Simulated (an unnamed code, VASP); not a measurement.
# SnI2: VASP beside the unnamed code

The input POSCAR:

```
SnI2
1.0
    2.1176742903      1.2226398216      7.2974152349
   -2.1176742903      1.2226398216      7.2974152349
    0.0000000000     -2.4452796431      7.2974152349
Sn I
1 2
Direct
   -0.0000121469     -0.0000121469     -0.0000121469
    0.4266214962      0.4266214962      0.4266214962
    0.2400573174      0.2400573174      0.2400573174
```

File INCAR.step1:

```
PREC = Accurate
ENCUT = 520
ISMEAR = 0
SIGMA = 0.01
LREAL = False
LASPH = True
NELM = 100
NBANDS = 21
GGA = PE
ALGO = Normal
EDIFF = 1E-4
LWAVE = True
LCHARG = False
```

Contents of INCAR.step2:

```
PREC = Accurate
ENCUT = 520
EDIFF = 1E-7
ISMEAR = 0
SIGMA = 0.01
LREAL = False
LASPH = True
NELM = 100
ALGO = Normal
ISIF = 2
LWAVE = False
LCHARG = False
METAGGA = R2SCAN
LMIXTAU = True
NBANDS = 21
ISTART = 1
```

Contents of KPOINTS:

```
Automatic mesh
0
Gamma
  8 8 8
```

Input for the unnamed code:

```yaml
crystal:
  lattice:
    - [2.1176742903, 1.2226398216, 7.2974152349]
    - [-2.1176742903, 1.2226398216, 7.2974152349]
    - [0.0, -2.4452796431, 7.2974152349]
  atoms:
    - { symbol: Sn, position: [-1.21469e-05, -1.21469e-05, -1.21469e-05] }
    - { symbol: I, position: [0.4266214962, 0.4266214962, 0.4266214962] }
    - { symbol: I, position: [0.2400573174, 0.2400573174, 0.2400573174] }
kpoints:
  mp_grid: { grid: [8, 8, 8] }
  band_path:
    path:
      - [0.0, 0.0, 0.0]
      - [-0.5, -0.5, -0.5]
      - [-0.5, -0.1853807128, -0.8146192872]
      - [-0.1853807128, 0.1853807128, -0.5]
      - [0.0, 0.0, -0.5]
      - [0.0, 0.3426903564, -0.3426903564]
      - [-0.3426903564, 0.0, -0.6573096436]
      - [-0.5, 0.0, -0.5]
      - [-0.1668426415, 0.1668426415, -0.5]
      - [0.192708, -0.5, -0.192708]
    npoints: 1
hamiltonian:
  xc: r2scan
scf:
  occupations: { method: fixed }
  n_extra_bands: 4
output:
  forces: true
  stress: true
  eigenvalues: true
```

Change from the starting cell: strain -1.8%.

Alike in both runs: task single point; functional r2SCAN; k mesh 8 × 8 × 8; no spin polarisation.

|  | VASP | unnamed code |
| --- | --- | --- |
| version | VASP 6.6.1 | unnamed code |
| potentials or method | VASP PAW PBE potentials, release 64 (Sn_d, I) | plane waves, PAW |
| plane-wave cutoff (eV) | 520 | 500 |
| occupations | gaussian, width 0.01 eV | fixed |
| valence electrons in the cell | 28 | 48 |

```csv
,VASP,unnamed code,unnamed code less VASP
gap on the k mesh at the Fermi level (eV),1.50,1.49,-0.003
pressure (GPa),1.8,1.8,+0.01
"traceless stress, the component that is largest in VASP (GPa)",-0.12,-0.13,-0.004
rms of the force components (eV/Å),0.006,0.009,+0.0032
```

VASP's potentials were made for PBE, not for r2SCAN. Atom by atom the forces differ by 0.003 eV/Å (rms over components). VASP's potentials hold 28 valence electrons a cell and the unnamed code's 48, so a difference there can come from the potentials and not from the codes.

Spin-orbit coupling is off throughout.

Cost of the runs:

- unnamed code: 51 s of wall time on 4 threads (processor not recorded), started by `dft run input.yaml --threads 4 --pin off --max-ram 3686MiB --backend cpu --events-out ev --progress --plain --runs-dir out`.

Each time is that of a single run on a shared host, so it is rough. A run may also have computed things that aren't shown. The unnamed code was a development build.
